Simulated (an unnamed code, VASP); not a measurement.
# One calculation of Bi4Te3, two programs

File INCAR:

```
ALGO     = Normal         # electronic algorithm
EDIFF    = 1E-6           # SCF threshold, eV
ENCUT    = 520            # plane-wave cutoff, eV
GGA      = PS             # functional
ISIF     = 2              # what is computed and relaxed
ISMEAR   = 0              # smearing method
LASPH    = T              # aspherical terms in the spheres
LCHARG   = T              # write CHGCAR
LELF     = T              # ELF
LREAL    = F              # projectors in reciprocal space
LVHAR    = T            
LWAVE    = F              # write WAVECAR
NBANDS   = 48             # bands
NELM     = 80             # most SCF steps
PREC     = Accurate       # precision mode
SIGMA    = 0.03           # smearing width, eV
```

The input KPOINTS:

```
k-points
0
Gamma
  9 9 3
```

Contents of POSCAR:

```
Bi4Te3
1.0
   -4.4380881407      0.0000000000      0.0000000000
   -2.2190440703     -3.8434970741      0.0000000000
   -3.8835490275     -2.2421680765     13.8358172674
Bi Te
4 3
Direct
   -0.0097363591     -0.0097363591      0.7897314881
   -0.1766567809     -0.1766567809      0.5044685119
    0.0668651616      0.0668651616      0.0870261786
    0.6634416984      0.6634416984      0.2071738214
   -0.5931965700     -0.5931965700      0.6471000000
   -0.4149811799     -0.4149811799      0.9130012797
    0.2285880399      0.2285880399      0.3811987203
```

Input for the unnamed code:

```yaml
crystal:
  lattice:
    - [-4.4380881407, 0.0, 0.0]
    - [-2.2190440703, -3.8434970741, 0.0]
    - [-3.8835490275, -2.2421680765, 13.8358172674]
  atoms:
    - { symbol: Bi, position: [-0.0097363591, -0.0097363591, 0.7897314881] }
    - { symbol: Bi, position: [-0.1766567809, -0.1766567809, 0.5044685119] }
    - { symbol: Bi, position: [0.0668651616, 0.0668651616, 0.0870261786] }
    - { symbol: Bi, position: [0.6634416984, 0.6634416984, 0.2071738214] }
    - { symbol: Te, position: [-0.59319657, -0.59319657, 0.6471] }
    - { symbol: Te, position: [-0.4149811799, -0.4149811799, 0.9130012797] }
    - { symbol: Te, position: [0.2285880399, 0.2285880399, 0.3811987203] }
basis:
  ecutwfc: 420
kpoints:
  mp_grid: { grid: [9, 9, 3] }
hamiltonian:
  xc: pbesol
scf:
  occupations: { method: gaussian, width: 0.03 }
output:
  forces: true
  stress: true
  eigenvalues: true
```

Alike in both runs: task single point; functional PBEsol; k mesh 9 × 9 × 3; occupations gaussian, width 0.03 eV; no spin polarisation.

|  | VASP | unnamed code |
| --- | --- | --- |
| version | VASP 6.6.1 | unnamed code |
| potentials or method | VASP PAW PBE potentials, release 64 (Bi_d, Te) | scalar-relativistic, plane waves, PAW |
| plane-wave cutoff (eV) | 520 | 420 |
| valence electrons in the cell | 78 | 108 |

```csv
,VASP,unnamed code,unnamed code less VASP
gap on the k mesh at the Fermi level (eV),0.25,0.25,+0.003
least direct gap on the mesh (eV),0.26,0.26,+0.001
pressure (GPa),0.2,0.3,+0.01
"traceless stress, the component that is largest in VASP (GPa)",-0.69,-0.69,0.000
rms of the force components (eV/Å),0.076,0.077,+0.0015
```

VASP's potentials were made for PBE, not for PBEsol. Atom by atom the forces differ by 0.005 eV/Å (rms over components). With one functional, cell and mesh, what is left measures potentials, basis and numerics. VASP's potentials hold 78 valence electrons a cell and the unnamed code's 108, so a difference there can come from the potentials and not from the codes.

Neither program's run includes spin-orbit coupling.

Cost of the runs:

- unnamed code: 28 s of wall time on 2 threads of an Intel Xeon 6975P-C (Granite Rapids), started by `dft run input.yaml --threads 2 --pin off --max-ram 5120MiB --backend cpu --events-out ev --progress --plain --runs-dir out`.

Each run was timed once on a shared host, so it is rough. A time includes anything else that the run computed. The unnamed code was a development build. These times show the scale of the cost.
